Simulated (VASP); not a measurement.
# InAs (F-43m) in VASP: single point with PBEsol

Aim: the single point of InAs with PBEsol.

Everything below comes from runs of VASP 6.6.1. Logs are shortened: lines on timing, memory, paths and dates and some standing lists are left out, and cuts for length are marked.

## (1) The cell of the first run

It takes space group F-43m (No. 216, cubic). Conventional cell: a = 6.087 Å, b = 6.087 Å, c = 6.087 Å, α = 90.00°, β = 90.00°, γ = 90.00°. Within 3.5 Å of In (site symmetry -43m) lie 4 As at 2.64 Å. As (site symmetry -43m) has 4 In at 2.64 Å within 3.5 Å.

## (2) Single point, PBEsol

INCAR reads:

```
SYSTEM = InAs
PREC = Accurate
ENCUT = 500
EDIFF = 1E-6
ISMEAR = 0
SIGMA = 0.1
LREAL = .FALSE.
LASPH = .TRUE.
NELM = 120
ALGO = Normal
ISIF = 2
LWAVE = .FALSE.
LCHARG = .FALSE.
GGA = PS
NBANDS = 16
GGA_COMPAT = .FALSE.
```

KPOINTS reads:

```
Automatic mesh
0
G
  10 10 10
  0 0 0
```

POSCAR reads:

```
InAs
1.0
    0.0000000000      3.0436879110      3.0436879110
    3.0436879110      0.0000000000      3.0436879110
    3.0436879110      3.0436879110      0.0000000000
In As
1 1
Direct
    0.0000000000      0.0000000000      0.0000000000
    0.2500000000      0.2500000000      0.2500000000
```

Potentials or basis: VASP PAW PBE potentials, release 64 (In_d, As).

Run with:

```console
$ cat potpaw_PBE.64/In_d/POTCAR potpaw_PBE.64/As/POTCAR > POTCAR
$ mpirun -np 1 vasp_std > vasp.out
```

OUTCAR:

```text
SYSTEM = InAs
   PREC = Accurate
   ENCUT = 500
   EDIFF = 1E-6
   ISMEAR = 0
   LREAL = .FALSE.
   LASPH = .TRUE.
   NELM = 120
   ISIF = 2
   GGA = PS

 ion  position               nearest neighbor table
   1  0.000  0.000  0.000-   2 2.64   2 2.64   2 2.64   2 2.64
   2  0.250  0.250  0.250-   1 2.64   1 2.64   1 2.64   1 2.64

  LATTYP: Found a face centered cubic cell.
 ALAT       =     6.0873758220

  Lattice vectors:

 A1 = (   0.0000000000,   3.0436879110,   3.0436879110)
 A2 = (   3.0436879110,   0.0000000000,   3.0436879110)
 A3 = (   3.0436879110,   3.0436879110,   0.0000000000)

Analysis of symmetry for initial positions (statically):
=====================================================================
 Subroutine PRICEL returns:
 Original cell was already a primitive cell.

 Routine SETGRP: Setting up the symmetry group for a
 face centered cubic supercell.

 Subroutine GETGRP returns: Found 24 space group operations
 (whereof 24 operations were pure point group operations)
 out of a pool of 48 trial point group operations.

The static configuration has the point symmetry T_d .

Analysis of symmetry for dynamics (positions and initial velocities):
=====================================================================
 Subroutine PRICEL returns:
 Original cell was already a primitive cell.

 Routine SETGRP: Setting up the symmetry group for a
 face centered cubic supercell.

 Subroutine GETGRP returns: Found 24 space group operations
 (whereof 24 operations were pure point group operations)
 out of a pool of 48 trial point group operations.

The dynamic configuration has the point symmetry T_d .

 Subroutine INISYM returns: Found 24 space group operations
 (whereof 24 operations are pure point group operations),
 and found     1 'primitive' translations

----------------------------------------------------------------------------------------

                                     Primitive cell

  volume of cell :      56.3937

  direct lattice vectors                    reciprocal lattice vectors
     0.000000000  3.043687911  3.043687911    -0.164274398  0.164274398  0.164274398
     3.043687911  0.000000000  3.043687911     0.164274398 -0.164274398  0.164274398
     3.043687911  3.043687911  0.000000000     0.164274398  0.164274398 -0.164274398

  length of vectors
     4.304424723  4.304424723  4.304424723     0.284531604  0.284531604  0.284531604

  position of ions in fractional coordinates (direct lattice)
     0.000000000  0.000000000  0.000000000
     0.250000000  0.250000000  0.250000000

  ion indices of the primitive-cell ions
   primitive index   ion index
                 1           1
                 2           2

----------------------------------------------------------------------------------------

 KPOINTS: Automatic mesh

Automatic generation of k-mesh.
 Grid dimensions read from file:
 generate k-points for:   10   10   10

 Generating k-lattice:

  Cartesian coordinates                     Fractional coordinates (reciprocal lattice)
    -0.016427440  0.016427440  0.016427440     0.100000000  0.000000000  0.000000000
     0.016427440 -0.016427440  0.016427440     0.000000000  0.100000000  0.000000000
     0.016427440  0.016427440 -0.016427440     0.000000000  0.000000000  0.100000000

  Length of vectors
     0.028453160  0.028453160  0.028453160

  Shift w.r.t. Gamma in fractional coordinates (k-lattice)
     0.000000000  0.000000000  0.000000000

 Subroutine IBZKPT returns following result:
 ===========================================

 Found     47 irreducible k-points:

 Following reciprocal coordinates:
            Coordinates               Weight
  0.000000  0.000000  0.000000      1.000000
  0.100000  0.000000  0.000000      8.000000
  0.200000  0.000000  0.000000      8.000000
  0.300000  0.000000  0.000000      8.000000
  0.400000  0.000000  0.000000      8.000000
  0.500000  0.000000  0.000000      4.000000
[... 16 lines left out ...]
  0.300000  0.300000  0.000000      6.000000
  0.400000  0.300000  0.000000     24.000000
 [... further k-points ...]
   k-points           NKPTS =     47   k-points in BZ     NKDIM =     47   number of bands    NBANDS=     16
   number of dos      NEDOS =    301   number of ions     NIONS =      2
   total plane-waves  NPLWV =  32768
   dimension x,y,z NGX =    32 NGY =   32 NGZ =   32
   dimension x,y,z NGXF=    64 NGYF=   64 NGZF=   64
   ions per type =               1   1
   NGX,Y,Z   is equivalent  to a cutoff of  12.36, 12.36, 12.36 a.u.
   NGXF,Y,Z  is equivalent  to a cutoff of  24.72, 24.72, 24.72 a.u.
 SYSTEM =  InAs
   PREC   = accura    normal or accurate (medium, high low for compatibility)
   ISTART =      0    job   : 0-new  1-cont  2-samecut
   ICHARG =      2    charge: 1-file 2-atom 10-const
   ISPIN  =      1    spin polarized calculation?
   LNONCOLLINEAR =      F non collinear calculations
   LSORBIT =      F    spin-orbit coupling
   LASPH  =      T    aspherical Exc in radial PAW
   ENCUT  =  500.0 eV  36.75 Ry    6.06 a.u.   7.85  7.85  7.85*2*pi/ulx,y,z
   NELM   =    120;   NELMIN=  2; NELMDL= -5     # of ELM steps
   EDIFF  = 0.1E-05   stopping-criterion for ELM
   LREAL  =      F    real-space projection
   EDIFFG = 0.1E-04   stopping-criterion for IOM
   NSW    =      0    number of steps for IOM
   IBRION =     -1    ionic relax: 0-MD 1-quasi-New 2-CG
   NFREE  =      0    steps in history (QN), initial steepest desc. (CG)
   ISIF   =      2    stress and relaxation
   ISYM   =      2    0-nonsym 1-usesym 2-fastsym
   POTIM  = 0.5000    time-step for ionic-motion
   TEBEG  =    0.0;   TEEND  =   0.0 temperature during run
   PSTRESS=    0.0 pullay stress
   NELECT =      18.0000    total number of electrons
   NUPDOWN=      -1.0000    fix difference up-down
   EMIN   =  10.00;   EMAX   =-10.00  energy-range for DOS
   EFERMI =   0.00;   METHOD = LEGACY
   ISMEAR =     0;   SIGMA  =   0.10  broadening in eV -4-tet -1-fermi 0-gaus
   EFERMI_NEDOS =   21; number of points for ismear=-14 and -15
   IALGO  =     38    algorithm
   IMIX   =      4    mixing-type and parameters
     AMIX     =   0.40;   BMIX     =  1.00
     AMIX_MAG =   1.60;   BMIX_MAG =  1.00
  volume/ion in A,a.u.               =      28.20       190.28
  Fermi-wavevector in a.u.,A,eV,Ry     =   1.118808  2.114240 17.030838  1.251731
  Thomas-Fermi vector in A             =   2.255442
   LORBIT       =      0    0 simple, 1 ext, 2 COOP (PROOUT), +10 PAW based schemes
   GGA     = PS    functional components
   LHFCALC =     F    Hartree Fock is set to
   AEXX    =    0.0000 exact exchange contribution
   IVDW    =     0    specifies the selected vdW correction
   LEPSILON=     F    determine dielectric tensor
   LRPA    =     F    only Hartree local field effects (RPA)
 non-spin polarized calculation
 Gauss-broadening in eV      SIGMA  =   0.10
  energy-cutoff  :      500.00
  volume of cell :       56.39
 maximum number of plane-waves:      1459
   NGX = 15   NGY = 15   NGZ = 15

 number of electron      17.9999992 magnetization

 Free energy of the ion-electron system (eV)
  ---------------------------------------------------
  ext. energy  EPLUGINS =         0.00000000
  ---------------------------------------------------
  free energy    TOTEN  =        -8.48992366 eV

  energy without entropy =       -8.48971144  energy(sigma->0) =       -8.48981755

 E-fermi :   4.2156     XC(G=0):  -9.1975

 val. band max:        4.1729284314   @ k =   0.0000   0.0000   0.0000
 cond. band min:       5.0050379196   @ k =   0.5000   0.0000   0.0000
 fundamental gap:      0.8321094882
 Fermi energy:         4.2156073646

 k-point     1 :       0.0000    0.0000    0.0000
  band No.  band energies     occupation
      1     -10.1190      2.00000
      2     -10.1190      2.00000
      3     -10.1190      2.00000
      4      -9.9992      2.00000
      5      -9.9992      2.00000
      6      -7.5895      2.00000
[... 8 lines left out ...]
     15      13.7869      0.00000
     16      13.7869      0.00000

 k-point     2 :       0.1000    0.0000    0.0000
  band No.  band energies     occupation
      1     -10.1316      2.00000
      2     -10.1154      2.00000
      3     -10.1154      2.00000
      4      -9.9993      2.00000
      5      -9.9993      2.00000
      6      -7.4882      2.00000
[... 8 lines left out ...]
     15      13.0617      0.00000
     16      13.0617      0.00000

 k-point     3 :       0.2000    0.0000    0.0000
  band No.  band energies     occupation
      1     -10.1629      2.00000
      2     -10.1064      2.00000
      3     -10.1064      2.00000
      4      -9.9989      2.00000
      5      -9.9989      2.00000
      6      -7.2008      2.00000
[... 8 lines left out ...]
     15      12.6047      0.00000
     16      12.6047      0.00000

 k-point     4 :       0.3000    0.0000    0.0000
  band No.  band energies     occupation
      1     -10.1992      2.00000
      2     -10.0970      2.00000
      3     -10.0970      2.00000
      4      -9.9967      2.00000
      5      -9.9967      2.00000
      6      -6.7829      2.00000
[... 8 lines left out ...]
     15      12.8872      0.00000
     16      12.8872      0.00000

 k-point     5 :       0.4000    0.0000    0.0000
  band No.  band energies     occupation
      1     -10.2269      2.00000
      2     -10.0910      2.00000
      3     -10.0910      2.00000
      4      -9.9933      2.00000
      5      -9.9933      2.00000
      6      -6.3602      2.00000
[... 8 lines left out ...]
     15      13.8586      0.00000
     16      13.8586      0.00000

 k-point     6 :       0.5000    0.0000    0.0000
  band No.  band energies     occupation
      1     -10.2371      2.00000
      2     -10.0891      2.00000
      3     -10.0891      2.00000
      4      -9.9916      2.00000
      5      -9.9916      2.00000
      6      -6.1653      2.00000
[... 8 lines left out ...]
     15      14.7958      0.00000
     16      14.7958      0.00000

 k-point     7 :       0.1000    0.1000    0.0000
  band No.  band energies     occupation
      1     -10.1396      2.00000
      2     -10.1119      2.00000
      3     -10.1119      2.00000
      4     -10.0019      2.00000
      5      -9.9971      2.00000
      6      -7.4546      2.00000
[... 8 lines left out ...]
     15      12.3599      0.00000
     16      13.8948      0.00000

 k-point     8 :       0.2000    0.1000    0.0000
  band No.  band energies     occupation
      1     -10.1652      2.00000
      2     -10.1045      2.00000
      3     -10.1028      2.00000
      4     -10.0042      2.00000
      5      -9.9951      2.00000
      6      -7.2294      2.00000
[... 8 lines left out ...]
     15      13.1529      0.00000
     16      13.5168      0.00000

 k-point     9 :       0.3000    0.1000    0.0000
  band No.  band energies     occupation
      1     -10.1975      2.00000
      2     -10.0965      2.00000
      3     -10.0929      2.00000
      4     -10.0043      2.00000
      5      -9.9928      2.00000
      6      -6.8525      2.00000
[... 8 lines left out ...]
     15      13.1707      0.00000
     16      13.5676      0.00000
[... 172 lines left out ...]
 k-point    19 :       0.5000    0.2000    0.0000
  band No.  band energies     occupation
      1     -10.2505      2.00000
      2     -10.0790      2.00000
      3     -10.0713      2.00000
      4     -10.0074      2.00000
      5      -9.9884      2.00000
      6      -6.0181      2.00000
[... 8 lines left out ...]
     15      14.7621      0.00000
     16      14.9649      0.00000

 k-point    20 :      -0.4000    0.2000    0.0000
  band No.  band energies     occupation
      1     -10.2490      2.00000
      2     -10.0808      2.00000
      3     -10.0735      2.00000
      4     -10.0010      2.00000
      5      -9.9938      2.00000
      6      -5.9650      2.00000
[... 8 lines left out ...]
     15      13.5328      0.00000
     16      14.5409      0.00000

 k-point    21 :      -0.3000    0.2000    0.0000
  band No.  band energies     occupation
      1     -10.2345      2.00000
      2     -10.0838      2.00000
      3     -10.0806      2.00000
      4     -10.0000      2.00000
      5      -9.9964      2.00000
      6      -6.2385      2.00000
[... 8 lines left out ...]
     15      13.6219      0.00000
     16      14.9978      0.00000

 k-point    22 :      -0.2000    0.2000    0.0000
  band No.  band energies     occupation
      1     -10.2106      2.00000
      2     -10.0916      2.00000
      3     -10.0889      2.00000
      4     -10.0031      2.00000
      5      -9.9946      2.00000
      6      -6.6407      2.00000
[... 8 lines left out ...]
     15      13.8133      0.00000
     16      14.5730      0.00000

 k-point    23 :       0.3000    0.3000    0.0000
  band No.  band energies     occupation
      1     -10.2413      2.00000
      2     -10.0692      2.00000
      3     -10.0692      2.00000
      4     -10.0216      2.00000
      5      -9.9850      2.00000
      6      -6.5129      2.00000
[... 8 lines left out ...]
     15      14.7147      0.00000
     16      15.8053      0.00000

 k-point    24 :       0.4000    0.3000    0.0000
  band No.  band energies     occupation
      1     -10.2609      2.00000
      2     -10.0622      2.00000
      3     -10.0599      2.00000
      4     -10.0242      2.00000
      5      -9.9828      2.00000
      6      -6.1743      2.00000
[... 8 lines left out ...]
     15      15.1758      0.00000
     16      16.0078      0.00000

 [... further k-points ...]

------------------------ aborting loop because EDIFF is reached ----------------------------------------

  FORCE on cell =-STRESS in cart. coord.  units (eV):
  Direction    XX          YY          ZZ          XY          YZ          ZX
  --------------------------------------------------------------------------------------
  -------------------------------------------------------------------------------------
  Total        0.0287776      0.0287776      0.0287776      0.0000000      0.0000000     -0.0000000
  in kB        0.8175899      0.8175899      0.8175899      0.0000000      0.0000000     -0.0000000
  external PRESSURE =       0.8175899 kB  Pullay stress =       0.0000000 kB

 VOLUME and BASIS-vectors are now :
 -----------------------------------------------------------------------------
  energy-cutoff  :      500.00
  volume of cell :       56.39
      direct lattice vectors                 reciprocal lattice vectors
     0.000000000  3.043687911  3.043687911    -0.164274398  0.164274398  0.164274398
     3.043687911  0.000000000  3.043687911     0.164274398 -0.164274398  0.164274398
     3.043687911  3.043687911  0.000000000     0.164274398  0.164274398 -0.164274398

 POSITION                                       TOTAL-FORCE (eV/Angst)
 -----------------------------------------------------------------------------------
      0.00000      0.00000      0.00000         0.000000      0.000000      0.000000
      1.52184      1.52184      1.52184        -0.000000     -0.000000     -0.000000
 -----------------------------------------------------------------------------------
    total drift:                               -0.000000     -0.000000     -0.000000

  FREE ENERGIE OF THE ION-ELECTRON SYSTEM (eV)
  ---------------------------------------------------
  free  energy   TOTEN  =        -8.4899236582 eV

  energy  without entropy=       -8.4897114383  energy(sigma->0) =       -8.48981755
```

It took 22 s on 1 thread of Intel Xeon 8481C, shared host; peak memory 0.2 GiB.

What came out:

- Free energy: -8.4899 eV
- Pressure: 0.1 GPa
- Band gap on the k mesh: zero (filled and empty bands touch)

Caveat: semilocal functionals underestimate gaps, and a narrow one can read as zero; the PAW data sets were made with another functional, which shifts forces and pressure a little; spin-orbit coupling is left out, which moves the levels of the heavy elements.

The gap in the log of VASP goes by the Fermi energy; the results here count the filled bands.